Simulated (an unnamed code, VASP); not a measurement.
# Two plane-wave programs on Rh

The input POSCAR:

```
Rh
1.0
    2.7309790422      0.0000000000      0.0000000000
   -1.3654895211      2.3650972278      0.0000000000
    0.0000000000      0.0000000000      4.3620616650
Rh
2
Direct
    0.6666666667      0.3333333333      0.7500000000
    0.3333333333      0.6666666667      0.2500000000
```

Contents of INCAR.step1:

```
PREC     = Accurate       # precision mode
ENCUT    = 520            # plane-wave cutoff, eV
ISMEAR   = 0              # smearing method
SIGMA    = 0.15           # smearing width, eV
LREAL    = False          # projectors in reciprocal space
LASPH    = True           # aspherical terms in the spheres
NELM     = 80             # most SCF steps
NBANDS   = 22             # bands
GGA      = PE             # functional
ALGO     = Normal         # electronic algorithm
EDIFF    = 1E-4           # SCF threshold, eV
LWAVE    = True           # write WAVECAR
LCHARG   = False          # write CHGCAR
```

INCAR.step2

```
PREC     = Accurate       # precision mode
ENCUT    = 520            # plane-wave cutoff, eV
EDIFF    = 1E-6           # SCF threshold, eV
ISMEAR   = 0              # smearing method
SIGMA    = 0.15           # smearing width, eV
LREAL    = False          # projectors in reciprocal space
LASPH    = True           # aspherical terms in the spheres
NELM     = 80             # most SCF steps
ALGO     = Normal         # electronic algorithm
ISIF     = 2              # what is computed and relaxed
LWAVE    = False          # write WAVECAR
LCHARG   = False          # write CHGCAR
METAGGA  = R2SCAN         # meta-GGA
LMIXTAU  = True         
NBANDS   = 22             # bands
ISTART   = 1
```

File KPOINTS:

```
regular mesh
0
Gamma
  18 18 12
```

Input for the unnamed code:

```yaml
crystal:
  lattice:
    - [2.7309790422, 0.0, 0.0]
    - [-1.3654895211, 2.3650972278, 0.0]
    - [0.0, 0.0, 4.362061665]
  atoms:
    - { symbol: Rh, position: [0.6666666667, 0.3333333333, 0.75] }
    - { symbol: Rh, position: [0.3333333333, 0.6666666667, 0.25] }
basis:
  ecutwfc: 500
kpoints:
  mp_grid: { grid: [18, 18, 12] }
hamiltonian:
  xc: r2scan
scf:
  occupations: { method: gaussian, width: 0.15 }
output:
  forces: true
  stress: true
  eigenvalues: true
  write_density: true
  write_potential: true
  elf: true
  volumetric_format: npy
```

Change from the starting cell: strain +0.000 along x and y, -0.015 along z, atoms carried along.

Alike in both runs: task single point; functional r2SCAN; k mesh 18 × 18 × 12; occupations gaussian, width 0.15 eV; no spin polarisation.

|  | VASP | unnamed code |
| --- | --- | --- |
| version | VASP 6.6.1 | unnamed code |
| potentials or method | VASP PAW PBE potentials, release 64 (Rh_pv) | scalar-relativistic, plane waves, PAW |
| plane-wave cutoff (eV) | 520 | 500 |
| valence electrons in the cell | 30 | 34 |

|  | VASP | unnamed code | unnamed code less VASP |
| --- | --- | --- | --- |
| gap on the k mesh at the Fermi level (eV) | none | none | - |
| pressure (GPa) | -4.9 | -6.0 | -1.08 |
| traceless stress, the component that is largest in VASP (GPa) | 1.34 | 1.27 | -0.070 |

VASP's potentials were made for PBE, not for r2SCAN. A gap of «none» marks a metal or a gap that the smearing closes. VASP's potentials hold 30 valence electrons a cell and the unnamed code's 34, so a difference there can come from the potentials and not from the codes.

Run times:

- unnamed code: 38 s of wall time on 1 thread of an Intel Xeon at 2.5 GHz (Skylake/Cascade Lake), started by `dft run input.yaml --threads 1 --pin off --max-ram 2560MiB --backend cpu --events-out ev --progress --plain --runs-dir out`.

Each run was timed once on a shared host, so it is rough. A run may also have computed things that aren't shown. The unnamed code was a development build. These times show the scale of the cost.
